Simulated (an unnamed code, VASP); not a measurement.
**KCl in VASP and in the unnamed code**

Contents of INCAR:

```
PREC = Accurate
ENCUT = 520
EDIFF = 1E-6
ISMEAR = 0
SIGMA = 0.01
LREAL = False
LASPH = True
NELM = 60
ALGO = Normal
ISIF = 2
LWAVE = False
LCHARG = False
GGA = CA
NBANDS = 15
```

Contents of KPOINTS:

```
Automatic mesh
0
Gamma
  6 6 6
```

POSCAR

```
KCl
1.0
    0.0000000000      3.0241375898      3.0241375898
    3.0241375898      0.0000000000      3.0241375898
    3.0241375898      3.0241375898      0.0000000000
K Cl
1 1
Direct
    0.0000000000      0.0000000000      0.0000000000
    0.5000000000      0.5000000000      0.5000000000
```

Input for the unnamed code:

```yaml
crystal:
  lattice:
    - [0.0, 3.02413758975, 3.02413758975]
    - [3.02413758975, 0.0, 3.02413758975]
    - [3.02413758975, 3.02413758975, 0.0]
  atoms:
    - { symbol: K, position: [0.0, 0.0, 0.0] }
    - { symbol: Cl, position: [0.5, 0.5, 0.5] }
kpoints:
  mp_grid: { grid: [6, 6, 6] }
scf:
  occupations: { method: fixed }
  convergence: { dr2_threshold: 1.0e-10 }
hamiltonian:
  xc: lda
  pseudopotentials: { kind: all_electron, lapw: { basis_error: 0.0005 } }
output:
  forces: true
  stress: true
  eigenstates:
    kpoints:
      - [0.0, 0.0, 0.0]
      - [-0.5, 0.0, -0.5]
      - [0.0, -0.5, -0.5]
      - [-0.5, -0.5, 0.0]
      - [-0.5, 0.0, 0.0]
      - [0.0, -0.5, 0.0]
      - [0.0, 0.0, -0.5]
      - [-0.5, -0.5, -0.5]
  eigenvalues: true
```

Alike in both runs: task single point; functional LDA; k mesh 6 × 6 × 6; no spin polarisation.

```csv
,VASP,unnamed code
version,VASP 6.6.1,unnamed code
potentials or method,"VASP PAW LDA potentials, release 64 (K_sv, Cl), cutoff 520 eV","all-electron LAPW, scalar-relativistic"
occupations,"gaussian, width 0.01 eV",fixed
```

The unnamed code gave:

```
gap on the k mesh at the Fermi level (eV) : 5.17
pressure (GPa)                            : 0.4
```

What did VASP give for the same quantities?

gap on the k mesh at the Fermi level (eV): 5.17; pressure (GPa): 0.5.

LDA's correlation is that of Perdew and Zunger in VASP and of Perdew and Wang (1992) in the unnamed code. The unnamed code ran all-electron here, and VASP with PAW potentials.

Run times:

|  | VASP | unnamed code |
| --- | --- | --- |
| wall time | not given | 2.5 s |
| run on | 1 core | 1 thread |
| processor | Intel Xeon Platinum 8488C (Sapphire Rapids) | Intel Xeon Platinum 8488C (Sapphire Rapids) |
| launch command | `mpirun -np 1 vasp_std > vasp.out` | `dft run input.yaml --threads 1 --pin off --max-ram 3072MiB --backend cpu --events-out ev --progress --plain --runs-dir out` |

Each time is that of a single run on a shared host, so it is rough. A run may also have computed things that aren't shown. The unnamed code was a development build. These times show the scale of the cost.
